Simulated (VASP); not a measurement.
# MgS: single point with LDA

MgS:

```
Mg S
1.0
     3.62724    0.00000    0.00000
     0.00000    3.62724    0.00000
     0.00000    0.00000    5.12969
Mg S
2 2
Cartesian
  0.0000 0.0000 0.0000
  1.8136 1.8136 2.5648
  1.8136 1.8136 0.0000
  0.0000 0.0000 2.5648
```

| Item | Value |
| --- | --- |
| Program | VASP 6.6.1 |
| Task | single point |
| Functional | LDA |
| Potentials or basis | VASP PAW LDA potentials, release 64 (Mg, S) |
| Cutoff | 600 eV |
| k mesh | 6 × 6 × 6 |
| Occupations | gaussian, width 0.02 eV |
| Spin | no spin polarisation |

```json
{
  "Pressure": "-0.6 GPa",
  "Band gap on the k mesh": "2.65 eV"
}
```

Levels at points of the mesh, in eV from the valence-band top:
| k point | band 5 | band 6 | band 7 | band 8 | band 9 | band 10 | band 11 | band 12 |
| --- | --- | --- | --- | --- | --- | --- | --- | --- |
| (0.00, 0.00, 0.00) | -1.81 | 0.00 | 0.00 | 0.00 | 2.65 | 3.84 | 4.12 | 7.81 |
| (0.50, 0.00, 0.00) | -2.52 | -2.52 | -0.69 | -0.69 | 5.56 | 5.56 | 7.72 | 7.72 |
| (0.50, 0.50, 0.00) | -1.81 | -1.81 | -1.81 | -1.81 | 2.65 | 2.65 | 4.12 | 4.12 |
| (0.00, 0.00, 0.50) | -1.05 | -1.05 | -1.05 | -1.05 | 4.97 | 4.97 | 5.39 | 5.39 |
| (0.50, 0.00, 0.50) | -0.65 | -0.65 | -0.64 | -0.64 | 4.44 | 4.44 | 6.79 | 6.79 |
| (0.50, 0.50, 0.50) | -3.47 | -3.47 | -2.54 | -2.54 | 5.25 | 5.25 | 7.90 | 7.90 |

It took 71 s on 1 thread of Intel Xeon 8481C (shared host), peak memory 0.18 GiB.

A k mesh can miss the band edges.
